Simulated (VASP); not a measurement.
# Al6N6O (a cell with a defect) in VASP: single point with LDA

Aim: the single point of Al6N6O (a cell with a defect) with LDA.

Everything below comes from runs of VASP 6.6.1. Logs are shortened: lines on timing, memory, paths and dates and some standing lists are left out, and cuts for length are marked.

## 1. The cell of the first run

The cell holds a defect, 13 atoms: a = 5.350 Å, b = 5.350 Å, c = 5.829 Å, α = 62.68°, β = 62.68°, γ = 60.00°.

## 2. Single point, LDA

INCAR

```
  ALGO = Normal
  EDIFF = 1E-6
  ENCUT = 520
  GGA_COMPAT = False
  ISIF = 2
  ISMEAR = 0
  LASPH = True
  LCHARG = True
  LELF = True
  LREAL = False
  LVHAR = True
  LWAVE = False
  NBANDS = 39
  NELECT = 56.0
  NELM = 120
  PREC = Accurate
  SIGMA = 0.05
```

KPOINTS

```
k-points
0
Gamma
  6 6 4
```

POSCAR

```
Al6N6O
1.0
   -4.6329859423     -2.6748556809      0.0000000000
   -4.6329859423      2.6748556809      0.0000000000
   -3.0886572949      0.0000000000     -4.9430255845
Al N O
6 6 1
Direct
    0.3338353479      0.0005020146      0.9984939562
    0.0005020146      0.6671686813      0.9984939562
    0.6671686813      0.3338353479      0.9984939562
    0.5005020146      0.8338353479      0.4984939562
    0.1671686813      0.5005020146      0.4984939562
    0.8338353479      0.1671686813      0.4984939562
    0.4611646521      0.1278313187      0.6165060438
    0.1278313187      0.7944979854      0.6165060438
    0.7944979854      0.4611646521      0.6165060438
    0.6278313187      0.9611646521      0.1165060438
    0.2944979854      0.6278313187      0.1165060438
    0.9611646521      0.2944979854      0.1165060438
    0.2671108688      0.2671686813      1.1984939562
```

Potentials or basis: VASP PAW LDA potentials, release 64 (Al, N, O).

Launch:

```bash
cat potpaw_LDA.64/Al/POTCAR potpaw_LDA.64/N/POTCAR potpaw_LDA.64/O/POTCAR > POTCAR
mpirun -np 1 vasp_std > vasp.out
```

OUTCAR:

```text
EDIFF = 1E-6
   ENCUT = 520
   ISIF = 2
   ISMEAR = 0
   LASPH = True
   LREAL = False
   NELECT = 56.0
   NELM = 120
   PREC = Accurate

 ion  position               nearest neighbor table
   1  0.334  0.001  0.998-  12 1.88  11 1.88  10 1.88   7 1.89  13 2.04   5 3.05   5 3.05   6 3.05
                             6 3.05   4 3.05   4 3.05   3 3.09   2 3.09   2 3.09   3 3.09   2 3.09
   2  0.001  0.667  0.998-  11 1.88  10 1.88  12 1.88   8 1.89  13 2.04   4 3.05   4 3.05   6 3.05
                             6 3.05   5 3.05   5 3.05   3 3.09   1 3.09   3 3.09   1 3.09   1 3.09
   3  0.667  0.334  0.998-  10 1.88  11 1.88  12 1.88   9 1.89  13 2.04   6 3.05   6 3.05   4 3.05
                             5 3.05   4 3.05   5 3.05   1 3.09   2 3.09   2 3.09   1 3.09   1 3.09
   4  0.501  0.834  0.498-   9 1.88   8 1.88   7 1.88  10 1.89  13 2.32   2 3.05   2 3.05   3 3.05
                             3 3.05   1 3.05   1 3.05   6 3.09   5 3.09   5 3.09   6 3.09   5 3.09
   5  0.167  0.501  0.498-   8 1.88   7 1.88   9 1.88  11 1.89  13 2.32   1 3.05   1 3.05   3 3.05
                             3 3.05   2 3.05   2 3.05   6 3.09   4 3.09   6 3.09   4 3.09   4 3.09
   6  0.834  0.167  0.498-   7 1.88   8 1.88   9 1.88  12 1.89  13 2.32   3 3.05   3 3.05   1 3.05
                             2 3.05   1 3.05   2 3.05   4 3.09   5 3.09   5 3.09   4 3.09   4 3.09
   7  0.461  0.128  0.617-   6 1.88   5 1.88   4 1.88   1 1.89
   8  0.128  0.794  0.617-   5 1.88   6 1.88   4 1.88   2 1.89
   9  0.794  0.461  0.617-   4 1.88   5 1.88   6 1.88   3 1.89
  10  0.628  0.961  0.117-  13 1.83   3 1.88   2 1.88   1 1.88   4 1.89
  11  0.294  0.628  0.117-  13 1.83   2 1.88   3 1.88   1 1.88   5 1.89
  12  0.961  0.294  0.117-  13 1.83   1 1.88   2 1.88   3 1.88   6 1.89
  13  0.267  0.267  0.198-  12 1.83  11 1.83  10 1.83   2 2.04   1 2.04   3 2.04   6 2.32   5 2.32
                             4 2.32

  LATTYP: Found a trigonal (rhomboedric) cell.
 ALAT       =     5.8286624378
 COS(alpha) =     0.5787956019

  Lattice vectors:

 A1 = (   1.5443286474,   2.6748556809,  -4.9430255845)
 A2 = (   1.5443286474,  -2.6748556809,  -4.9430255845)
 A3 = (  -3.0886572949,   0.0000000000,  -4.9430255845)

Analysis of symmetry for initial positions (statically):
=====================================================================
 Subroutine PRICEL returns:
 Original cell was already a primitive cell.

 Routine SETGRP: Setting up the symmetry group for a
 trigonal (rhombohedral) supercell.

 Subroutine GETGRP returns: Found  1 space group operations
 (whereof  1 operations were pure point group operations)
[... 174 lines left out ...]
   EFERMI =   0.00;   METHOD = LEGACY
   ISMEAR =     0;   SIGMA  =   0.05  broadening in eV -4-tet -1-fermi 0-gaus
   EFERMI_NEDOS =   21; number of points for ismear=-14 and -15
   IALGO  =     38    algorithm
   IMIX   =      4    mixing-type and parameters
     AMIX     =   0.40;   BMIX     =  1.00
     AMIX_MAG =   1.60;   BMIX_MAG =  1.00
  volume/ion in A,a.u.               =       9.42        63.60
  Fermi-wavevector in a.u.,A,eV,Ry     =   1.261080  2.383096 21.637669  1.590324
  Thomas-Fermi vector in A             =   2.394558
   LORBIT       =      0    0 simple, 1 ext, 2 COOP (PROOUT), +10 PAW based schemes
   GGA     = CA    functional components
   LHFCALC =     F    Hartree Fock is set to
   AEXX    =    0.0000 exact exchange contribution
   IVDW    =     0    specifies the selected vdW correction
   LEPSILON=     F    determine dielectric tensor
   LRPA    =     F    only Hartree local field effects (RPA)
 non-spin polarized calculation
 Gauss-broadening in eV      SIGMA  =   0.05
  energy-cutoff  :      520.00
  volume of cell :      122.51
 maximum number of plane-waves:      3316
   NGX = 19   NGY = 19   NGZ = 21

 number of electron      55.9999998 magnetization

 Free energy of the ion-electron system (eV)
  ---------------------------------------------------
  ext. energy  EPLUGINS =         0.00000000
  ---------------------------------------------------
  free energy    TOTEN  =       -78.60845067 eV

  energy without entropy =      -78.60807409  energy(sigma->0) =      -78.60826238

 E-fermi :  10.9211     XC(G=0): -11.8724

 val. band max:       10.8630790519   @ k =   0.5000   0.0000   0.5000
 cond. band min:      10.9494416634   @ k =   0.0000   0.0000   0.0000
 fundamental gap:      0.0863626115
 Fermi energy:        10.9210734192

 k-point     1 :       0.0000    0.0000    0.0000
  band No.  band energies     occupation
      1     -10.8966      2.00000
      2      -7.9890      2.00000
      3      -6.5143      2.00000
      4      -6.5142      2.00000
      5      -5.8335      2.00000
      6      -5.8330      2.00000
[... 997 lines left out ...]
     38      16.2983      0.00000
     39      16.5876      0.00000

 [... further k-points ...]

------------------------ aborting loop because EDIFF is reached ----------------------------------------

  FORCE on cell =-STRESS in cart. coord.  units (eV):
  Direction    XX          YY          ZZ          XY          YZ          ZX
  --------------------------------------------------------------------------------------
  -------------------------------------------------------------------------------------
  Total       49.9759837     49.9620541     23.2073296      0.0120222      0.0024734      0.0036002
  in kB      653.5634277    653.3812635    303.4950138      0.1572213      0.0323455      0.0470821
  external PRESSURE =     536.8132350 kB  Pullay stress =       0.0000000 kB

 VOLUME and BASIS-vectors are now :
 -----------------------------------------------------------------------------
  energy-cutoff  :      520.00
  volume of cell :      122.51
      direct lattice vectors                 reciprocal lattice vectors
    -4.632985942 -2.674855681  0.000000000    -0.107921761 -0.186925973  0.067435082
    -4.632985942  2.674855681  0.000000000    -0.107921761  0.186925973  0.067435082
    -3.088657295  0.000000000 -4.943025584     0.000000000  0.000000000 -0.202305245

 POSITION                                       TOTAL-FORCE (eV/Angst)
 -----------------------------------------------------------------------------------
     -4.63299     -0.89162     -4.93558        -1.324487      0.703929     -1.605162
     -6.17731      1.78324     -4.93558         0.052992     -1.499028     -1.605103
     -7.72164     -0.89162     -4.93558         1.271943      0.795466     -1.604686
     -7.72164      0.89162     -2.46407         0.031910      1.288551      1.738534
     -4.63299      0.89162     -2.46407         1.100141     -0.671856      1.738298
     -6.17731     -1.78324     -2.46407        -1.132192     -0.616784      1.738951
     -4.63299     -0.89162     -3.04741        -0.848035     -0.179304     -0.539223
     -6.17731      1.78324     -3.04741         0.579514     -0.644966     -0.539329
     -7.72164     -0.89162     -3.04741         0.268800      0.824472     -0.538815
     -7.72164      0.89162     -0.57589        -0.060167     -9.828144      2.312035
     -4.63299      0.89162     -0.57589        -8.482763      4.964863      2.312444
     -6.17731     -1.78324     -0.57589         8.549281      4.867629      2.314931
     -3.08839      0.00015     -0.98116        -0.006938     -0.004828     -5.722875
 -----------------------------------------------------------------------------------
    total drift:                                0.000082     -0.000001     -0.002496

  FREE ENERGIE OF THE ION-ELECTRON SYSTEM (eV)
  ---------------------------------------------------
  free  energy   TOTEN  =       -78.6084506738 eV

  energy  without entropy=      -78.6080740858  energy(sigma->0) =      -78.60826238
```

OSZICAR:

```text
N       E                     dE             d eps       ncg     rms          rms(c)
DAV:   1     0.253133860339E+03    0.25313E+03   -0.27750E+04  5928   0.133E+03
DAV:   2    -0.803874519511E+02   -0.33352E+03   -0.32182E+03  7688   0.263E+02
DAV:   3    -0.992689668650E+02   -0.18882E+02   -0.18771E+02  7328   0.657E+01
DAV:   4    -0.994635967095E+02   -0.19463E+00   -0.19432E+00  7473   0.708E+00
DAV:   5    -0.994659395918E+02   -0.23429E-02   -0.23425E-02  7259   0.762E-01    0.251E+01
DAV:   6    -0.790280312211E+02    0.20438E+02   -0.90117E+01  6957   0.410E+01    0.944E+00
DAV:   7    -0.788491382106E+02    0.17889E+00   -0.45971E+00  7385   0.101E+01    0.502E+00
DAV:   8    -0.786481537409E+02    0.20098E+00   -0.31473E-01  7363   0.296E+00    0.208E+00
DAV:   9    -0.786100171300E+02    0.38137E-01   -0.92209E-02  7593   0.180E+00    0.476E-01
DAV:  10    -0.786084957021E+02    0.15214E-02   -0.18072E-02  6973   0.731E-01    0.348E-01
DAV:  11    -0.786085301626E+02   -0.34460E-04   -0.37659E-03  7040   0.273E-01    0.178E-01
DAV:  12    -0.786084661981E+02    0.63965E-04   -0.50616E-04  6968   0.107E-01    0.298E-02
DAV:  13    -0.786084520628E+02    0.14135E-04   -0.10947E-04  8057   0.624E-02    0.271E-02
DAV:  14    -0.786084509187E+02    0.11440E-05   -0.19250E-05  6977   0.219E-02    0.100E-02
DAV:  15    -0.786084506738E+02    0.24499E-06   -0.53208E-06  6985   0.114E-02
   1 F= -.78608451E+02 E0= -.78608262E+02  d E =-.376588E-03
```

stdout:

```text
POSCAR found type information on POSCAR AlN O
 POSCAR found :  3 types and      13 ions
 scaLAPACK will be used
 LDA part: xc-table for (Slater(with rela. corr.)+CA(PZ))
 , standard interpolation
 -----------------------------------------------------------------------------
|                                                                             |
|           W    W    AA    RRRRR   N    N  II  N    N   GGGG   !!!           |
[... 15 lines left out ...]

 POSCAR, INCAR and KPOINTS ok, starting setup
 FFT: planning ... GRIDC
 FFT: planning ... GRID_SOFT
 FFT: planning ... GRID
 WAVECAR not read
 entering main loop
 the old and the new charge density differ
 old charge density:    54.00000 new   56.00000
    0.251E+01
```

Wall time 10 min (1 thread of Oxide Virtual Turin-like, shared host); peak memory 0.36 GiB.

Results:

- Free energy: -78.6085 eV
- Largest force: 10.107 eV/Å

Forces in eV/Å, atoms in the order of the input:
```
Al  -1.324  0.704 -1.605
Al   0.053 -1.499 -1.605
Al   1.272  0.795 -1.605
Al   0.032  1.289  1.739
Al   1.100 -0.672  1.738
Al  -1.132 -0.617  1.739
N   -0.848 -0.179 -0.539
N    0.580 -0.645 -0.539
N    0.269  0.824 -0.539
N   -0.060 -9.828  2.312
N   -8.483  4.965  2.312
N    8.549  4.868  2.315
O   -0.007 -0.005 -5.723
```

Caveat: the cell carries a net charge on a neutralising background, which shifts energy and pressure; the cell is charged against a uniform background, so pressure and absolute levels hang on convention.
